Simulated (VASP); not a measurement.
# Nb2SiO (P-3m1) in VASP: relaxation of cell and atoms with PBE

Aim: the relaxation of cell and atoms of Nb2SiO with PBE.

Everything below comes from runs of VASP 6.6.1. Logs are shortened: lines on timing, memory, paths and dates and some standing lists are left out, and cuts for length are marked.

**1. The cell of the first run**

The structure is trigonal, space group P-3m1 (No. 164). The conventional cell has a = 4.254 Å, b = 4.254 Å, c = 4.428 Å, α = 90.00°, β = 90.00°, γ = 120.00°. Nb (site symmetry 3m) has 3 Si at 2.49 Å and 3 Nb at 2.58 Å and 3 O at 3.06 Å within 3.3 Å. Within 2.9 Å of Si (site symmetry -3m) lie 2 O at 2.21 Å and 6 Nb at 2.49 Å. O (site symmetry -3m) has 2 Si at 2.21 Å within 2.9 Å.

The cell was generated, and may not be a known phase.

**2. Relaxation of cell and atoms, PBE**

INCAR

```
SYSTEM = Nb2SiO
  ALGO = Normal
  EDIFF = 1E-7
  EDIFFG = -0.08
  ENCUT = 600
  GGA = PE
  GGA_COMPAT = .False.
  IBRION = 2
  ISIF = 3
  ISMEAR = 0
  LASPH = .True.
  LCHARG = .False.
  LREAL = .False.
  LWAVE = .False.
  NELM = 120
  NELMIN = 4
  NSW = 36
  PREC = Accurate
  SIGMA = 0.15
```

KPOINTS

```
k-points
0
Gamma
  4 4 3
  0 0 0
```

POSCAR

```
Nb2SiO
1.0
    4.2540190400      0.0000000000      0.0000000000
   -2.1270095200      3.6840885500      0.0000000000
    0.0000000000      0.0000000000      4.4282778100
Nb Si O
2 1 1
Direct
    0.3333333300      0.6666666700      0.5887613200
    0.6666666700      0.3333333300      0.4112386800
    0.0000000000      0.0000000000      0.5000000000
    0.0000000000      0.0000000000      0.0000000000
```

Potentials or basis: VASP PAW PBE potentials, release 64 (Nb_sv, Si, O).

Run with:

```
$ cat potpaw_PBE.64/Nb_sv/POTCAR potpaw_PBE.64/Si/POTCAR potpaw_PBE.64/O/POTCAR > POTCAR
$ mpirun -np 1 vasp_std > vasp.out
```

OUTCAR:

```text
SYSTEM = Nb2SiO
   EDIFF = 1E-7
   EDIFFG = -0.08
   ENCUT = 600
   GGA = PE
   IBRION = 2
   ISIF = 3
   ISMEAR = 0
   LASPH = .True.
   LREAL = .False.
   NELM = 120
   NELMIN = 4
   NSW = 36
   PREC = Accurate

 ion  position               nearest neighbor table
   1  0.333  0.667  0.589-   3 2.49   3 2.49   3 2.49   2 2.58   2 2.58   2 2.58
   2  0.667  0.333  0.411-   3 2.49   3 2.49   3 2.49   1 2.58   1 2.58   1 2.58
   3  0.000  0.000  0.500-   4 2.21   4 2.21   1 2.49   2 2.49   1 2.49   2 2.49   2 2.49   1 2.49

   4  0.000  0.000  0.000-   3 2.21   3 2.21

  LATTYP: Found a hexagonal cell.
 ALAT       =     4.2540190400
 C/A-ratio  =     1.0409633263

  Lattice vectors:

 A1 = (   4.2540190400,   0.0000000000,   0.0000000000)
 A2 = (  -2.1270095200,   3.6840885500,   0.0000000000)
 A3 = (   0.0000000000,   0.0000000000,   4.4282778100)

Analysis of symmetry for initial positions (statically):
=====================================================================
 Subroutine PRICEL returns:
 Original cell was already a primitive cell.

 Routine SETGRP: Setting up the symmetry group for a
 hexagonal supercell.

 Subroutine GETGRP returns: Found 12 space group operations
 (whereof 12 operations were pure point group operations)
 out of a pool of 24 trial point group operations.

The static configuration has the point symmetry D_3d.

Analysis of symmetry for dynamics (positions and initial velocities):
=====================================================================
 Subroutine PRICEL returns:
 Original cell was already a primitive cell.

 Routine SETGRP: Setting up the symmetry group for a
 hexagonal supercell.

 Subroutine GETGRP returns: Found 12 space group operations
 (whereof 12 operations were pure point group operations)
 out of a pool of 24 trial point group operations.

The dynamic configuration has the point symmetry D_3d.

 Subroutine INISYM returns: Found 12 space group operations
 (whereof 12 operations are pure point group operations),
 and found     1 'primitive' translations

----------------------------------------------------------------------------------------

                                     Primitive cell

  volume of cell :      69.4008

  direct lattice vectors                    reciprocal lattice vectors
     4.254019040  0.000000000  0.000000000     0.235071820  0.135718779  0.000000000
    -2.127009520  3.684088550  0.000000000     0.000000000  0.271437558  0.000000000
     0.000000000  0.000000000  4.428277810     0.000000000  0.000000000  0.225821424

  length of vectors
     4.254019040  4.254019034  4.428277810     0.271437558  0.271437558  0.225821424

  position of ions in fractional coordinates (direct lattice)
     0.333333330  0.666666670  0.588761320
     0.666666670  0.333333330  0.411238680
     0.000000000  0.000000000  0.500000000
     0.000000000  0.000000000  0.000000000

  ion indices of the primitive-cell ions
   primitive index   ion index
                 1           1
                 2           2
                 3           3
                 4           4

----------------------------------------------------------------------------------------

 KPOINTS: k-points

Automatic generation of k-mesh.
 Grid dimensions read from file:
 generate k-points for:    4    4    3

 Generating k-lattice:

  Cartesian coordinates                     Fractional coordinates (reciprocal lattice)
     0.058767955  0.033929695  0.000000000     0.250000000  0.000000000  0.000000000
     0.000000000  0.067859390  0.000000000     0.000000000  0.250000000  0.000000000
     0.000000000  0.000000000  0.075273808     0.000000000  0.000000000  0.333333333

  Length of vectors
     0.067859389  0.067859390  0.075273808

  Shift w.r.t. Gamma in fractional coordinates (k-lattice)
     0.000000000  0.000000000  0.000000000

 Subroutine IBZKPT returns following result:
 ===========================================

 Found      9 irreducible k-points:

 Following reciprocal coordinates:
            Coordinates               Weight
  0.000000  0.000000  0.000000      1.000000
  0.250000  0.000000  0.000000      6.000000
  0.500000  0.000000  0.000000      3.000000
  0.250000  0.250000  0.000000      6.000000
  0.000000  0.000000  0.333333      2.000000
  0.250000  0.000000  0.333333      6.000000
  0.000000  0.250000  0.333333      6.000000
  0.500000  0.000000  0.333333      6.000000
  0.250000  0.250000  0.333333     12.000000
   k-points           NKPTS =      9   k-points in BZ     NKDIM =      9   number of bands    NBANDS=     22
   number of dos      NEDOS =    301   number of ions     NIONS =      4
   total plane-waves  NPLWV =  46656
   dimension x,y,z NGX =    36 NGY =   36 NGZ =   36
   dimension x,y,z NGXF=    72 NGYF=   72 NGZF=   72
   ions per type =               2   1   1
   NGX,Y,Z   is equivalent  to a cutoff of  14.07, 14.07, 13.52 a.u.
   NGXF,Y,Z  is equivalent  to a cutoff of  28.14, 28.14, 27.03 a.u.
 SYSTEM =  Nb2SiO
   PREC   = accura    normal or accurate (medium, high low for compatibility)
   ISTART =      0    job   : 0-new  1-cont  2-samecut
   ICHARG =      2    charge: 1-file 2-atom 10-const
   ISPIN  =      1    spin polarized calculation?
   LNONCOLLINEAR =      F non collinear calculations
   LSORBIT =      F    spin-orbit coupling
   LASPH  =      T    aspherical Exc in radial PAW
   ENCUT  =  600.0 eV  44.10 Ry    6.64 a.u.   8.50  8.50  8.84*2*pi/ulx,y,z
   NELM   =    120;   NELMIN=  4; NELMDL= -5     # of ELM steps
   EDIFF  = 0.1E-06   stopping-criterion for ELM
   LREAL  =      F    real-space projection
   EDIFFG = -.8E-01   stopping-criterion for IOM
   NSW    =     36    number of steps for IOM
   IBRION =      2    ionic relax: 0-MD 1-quasi-New 2-CG
   NFREE  =      1    steps in history (QN), initial steepest desc. (CG)
   ISIF   =      3    stress and relaxation
   ISYM   =      2    0-nonsym 1-usesym 2-fastsym
   POTIM  = 0.5000    time-step for ionic-motion
   TEBEG  =    0.0;   TEEND  =   0.0 temperature during run
   PSTRESS=    0.0 pullay stress
   NELECT =      36.0000    total number of electrons
   NUPDOWN=      -1.0000    fix difference up-down
   EMIN   =  10.00;   EMAX   =-10.00  energy-range for DOS
   EFERMI =   0.00;   METHOD = LEGACY
   ISMEAR =     0;   SIGMA  =   0.15  broadening in eV -4-tet -1-fermi 0-gaus
   EFERMI_NEDOS =   21; number of points for ismear=-14 and -15
   IALGO  =     38    algorithm
   IMIX   =      4    mixing-type and parameters
     AMIX     =   0.40;   BMIX     =  1.00
     AMIX_MAG =   1.60;   BMIX_MAG =  1.00
  volume/ion in A,a.u.               =      17.35       117.08
  Fermi-wavevector in a.u.,A,eV,Ry     =   1.315389  2.485725 23.541457  1.730248
  Thomas-Fermi vector in A             =   2.445575
   LORBIT       =      0    0 simple, 1 ext, 2 COOP (PROOUT), +10 PAW based schemes
   GGA     = PE    functional components
   LHFCALC =     F    Hartree Fock is set to
   AEXX    =    0.0000 exact exchange contribution
   IVDW    =     0    specifies the selected vdW correction
   LEPSILON=     F    determine dielectric tensor
   LRPA    =     F    only Hartree local field effects (RPA)
 conjugate gradient relaxation of ions
 non-spin polarized calculation
 Gauss-broadening in eV      SIGMA  =   0.15
  energy-cutoff  :      600.00
  volume of cell :       69.40
 maximum number of plane-waves:      2358
 NGX is ok and might be reduce to    36
   NGX = 17   NGY = 17   NGZ = 17

--------------------------------------- Ionic step        1  -------------------------------------------

 number of electron      35.9999999 magnetization

 Free energy of the ion-electron system (eV)
  ---------------------------------------------------
  ext. energy  EPLUGINS =         0.00000000
  ---------------------------------------------------
  free energy    TOTEN  =       -28.14636517 eV

  energy without entropy =      -28.10731373  energy(sigma->0) =      -28.12683945

------------------------ aborting loop because EDIFF is reached ----------------------------------------

  FORCE on cell =-STRESS in cart. coord.  units (eV):
  Direction    XX          YY          ZZ          XY          YZ          ZX
  --------------------------------------------------------------------------------------
  -------------------------------------------------------------------------------------
  Total       10.2990867     10.2990867     -4.7000349      0.0000000     -0.0000000      0.0000000
  in kB      237.7633710    237.7633701   -108.5043926      0.0000000     -0.0000000      0.0000000
  external PRESSURE =     122.3407828 kB  Pullay stress =       0.0000000 kB

 VOLUME and BASIS-vectors are now :
 -----------------------------------------------------------------------------
  energy-cutoff  :      600.00
  volume of cell :       69.40
      direct lattice vectors                 reciprocal lattice vectors
     4.254019040  0.000000000  0.000000000     0.235071820  0.135718779  0.000000000
    -2.127009520  3.684088550  0.000000000     0.000000000  0.271437558  0.000000000
     0.000000000  0.000000000  4.428277810     0.000000000  0.000000000  0.225821424
[... 77 lines left out ...]
 POSITION                                       TOTAL-FORCE (eV/Angst)
 -----------------------------------------------------------------------------------
     -0.00000      2.66571      2.64756         0.000000     -0.000000      2.284455
      2.30857      1.33285      1.60822        -0.000000      0.000000     -2.284455
      0.00000     -0.00000      2.12789         0.000000      0.000000      0.000000
      0.00000      0.00000      0.00000         0.000000      0.000000      0.000000
 -----------------------------------------------------------------------------------
    total drift:                                0.000000     -0.000000      0.000000

  FREE ENERGIE OF THE ION-ELECTRON SYSTEM (eV)
  ---------------------------------------------------
  free  energy   TOTEN  =       -29.7123743282 eV

  energy  without entropy=      -29.6729655952  energy(sigma->0) =      -29.69266996

[... ionic steps 4 to 12 ...]

--------------------------------------- Ionic step       13  -------------------------------------------

 number of electron      35.9999998 magnetization

 E-fermi :  10.0275     XC(G=0): -11.9175

 val. band max:        9.9349572137   @ k =   0.2500   0.0000   0.0000
 cond. band min:      10.0370560556   @ k =   0.2500   0.2500   0.0000
 fundamental gap:      0.1020988420
 Fermi energy:        10.0275417545

 k-point     1 :       0.0000    0.0000    0.0000
  band No.  band energies     occupation
      1     -44.7132      2.00000
      2     -44.5711      2.00000
      3     -20.9373      2.00000
      4     -20.9373      2.00000
      5     -20.8471      2.00000
      6     -20.5787      2.00000
[... 14 lines left out ...]
     21      10.4250      0.00018
     22      13.8920      0.00000
[... 258 lines left out ...]
 POSITION                                       TOTAL-FORCE (eV/Angst)
 -----------------------------------------------------------------------------------
     -0.00000      2.47857      2.68707        -0.000000      0.000000     -0.076602
      2.14650      1.23928      1.02920         0.000000     -0.000000      0.076602
      0.00000     -0.00000      1.85813         0.000000      0.000000      0.000000
      0.00000     -0.00000      3.71627         0.000000      0.000000      0.000000
 -----------------------------------------------------------------------------------
    total drift:                                0.000000     -0.000000      0.000000

  FREE ENERGIE OF THE ION-ELECTRON SYSTEM (eV)
  ---------------------------------------------------
  free  energy   TOTEN  =       -31.7125626999 eV

  energy  without entropy=      -31.6500767216  energy(sigma->0) =      -31.68131971

--------------------------------------- Ionic step       15  -------------------------------------------

 number of electron      35.9999998 magnetization

 Free energy of the ion-electron system (eV)
  ---------------------------------------------------
  ext. energy  EPLUGINS =         0.00000000
  ---------------------------------------------------
  free energy    TOTEN  =       -31.71392756 eV

  energy without entropy =      -31.65272205  energy(sigma->0) =      -31.68332481

 E-fermi :   9.9804     XC(G=0): -11.8990

 val. band max:        9.8981860494   @ k =   0.2500   0.0000   0.0000
 cond. band min:       9.9952884761   @ k =   0.2500   0.2500   0.0000
 fundamental gap:      0.0971024266
 Fermi energy:         9.9803728443

 k-point     1 :       0.0000    0.0000    0.0000
  band No.  band energies     occupation
      1     -44.7770      2.00000
      2     -44.6386      2.00000
      3     -20.9970      2.00000
      4     -20.9970      2.00000
      5     -20.9055      2.00000
      6     -20.6451      2.00000
[... 14 lines left out ...]
     21      10.3501      0.00049
     22      13.7949      0.00000
[... 220 lines left out ...]
 POSITION                                       TOTAL-FORCE (eV/Angst)
 -----------------------------------------------------------------------------------
     -0.00000      2.47224      2.68253        -0.000000      0.000000     -0.005387
      2.14102      1.23612      1.03479         0.000000     -0.000000      0.005387
      0.00000     -0.00000      1.85866        -0.000000      0.000000      0.000000
      0.00000      0.00000      0.00000        -0.000000      0.000000      0.000000
 -----------------------------------------------------------------------------------
    total drift:                               -0.000000      0.000000      0.000000

  FREE ENERGIE OF THE ION-ELECTRON SYSTEM (eV)
  ---------------------------------------------------
  free  energy   TOTEN  =       -31.7139275626 eV

  energy  without entropy=      -31.6527220510  energy(sigma->0) =      -31.68332481

 reached required accuracy - stopping structural energy minimisation
```

Run time: 4.9 min. Hardware: 1 thread of Intel Xeon 8481C, shared host; peak memory 0.23 GiB.

Results:

```yaml
Free_energy: -31.7139 eV
Relaxed_volume: 14.76 Å³/atom
Relaxed_cell: a = 4.282 Å, b = 4.282 Å, c = 3.717 Å, α = 90.00°, β = 90.00°, γ = 120.00°
Space_group_after_relaxing_to_0.1_Å: P-3m1 (No. 164)
Energy_gained_by_relaxing: 891.9 meV/atom
Ionic_steps: 15
Pressure_after_relaxing: -0.1 GPa
Largest_force_after_relaxing: 0.005 eV/Å
Band_gap_on_the_k_mesh: zero (bands 18 and 19 overlap by 0.45 eV)
```

Forces in eV/Å, atoms in the order of the input:
```
Nb   0.000  0.000 -0.005
Nb   0.000  0.000  0.005
Si   0.000  0.000  0.000
O    0.000  0.000  0.000
```

The path:
| step | energy change (eV) | largest force (eV/Å) | pressure (GPa) | volume (Å³) |
| --- | --- | --- | --- | --- |
| 1 | 0.0000 | 4.5798 | 12.23 | 69.40 |
| 2 | -1.3108 | 0.7600 | -20.91 | 82.74 |
| 3 | -1.5660 | 2.2845 | -14.05 | 78.57 |
| 4 | -3.0599 | 0.7791 | -10.43 | 67.39 |
| 5 | -3.3136 | 0.3549 | -2.29 | 61.38 |
| 6 | -3.3172 | 0.3853 | -3.20 | 61.84 |
| 7 | -3.4836 | 0.7186 | 2.54 | 59.28 |
| 8 | -3.4918 | 0.8417 | 4.64 | 58.53 |
| 9 | -3.5485 | 0.0384 | -2.06 | 60.22 |
| 10 | -3.5550 | 0.2274 | -0.63 | 59.82 |
| 11 | -3.5550 | 0.2399 | -0.53 | 59.80 |
| 12 | -3.5609 | 0.1761 | -0.17 | 59.48 |
| 13 | -3.5665 | 0.0594 | 0.75 | 58.78 |
| 14 | -3.5662 | 0.0766 | -1.13 | 59.31 |
| 15 | -3.5676 | 0.0054 | -0.13 | 59.03 |

Final structure:
```
Nb Si O
1.0
     4.28204    0.00000    0.00000
    -2.14102    3.70836    0.00000
     0.00000    0.00000    3.71733
Nb Si O
2 1 1
Cartesian
  0.0000 2.4722 2.6825
  2.1410 1.2361 1.0348
  0.0000 0.0000 1.8587
  0.0000 0.0000 0.0000
```

Caveat: the k points lie up to 0.56 Å⁻¹ apart in the final cell; a cell axis changed by over 15 % at a fixed basis, so the end point is rough.

The gap in the log of VASP goes by the Fermi energy; the results here count the filled bands.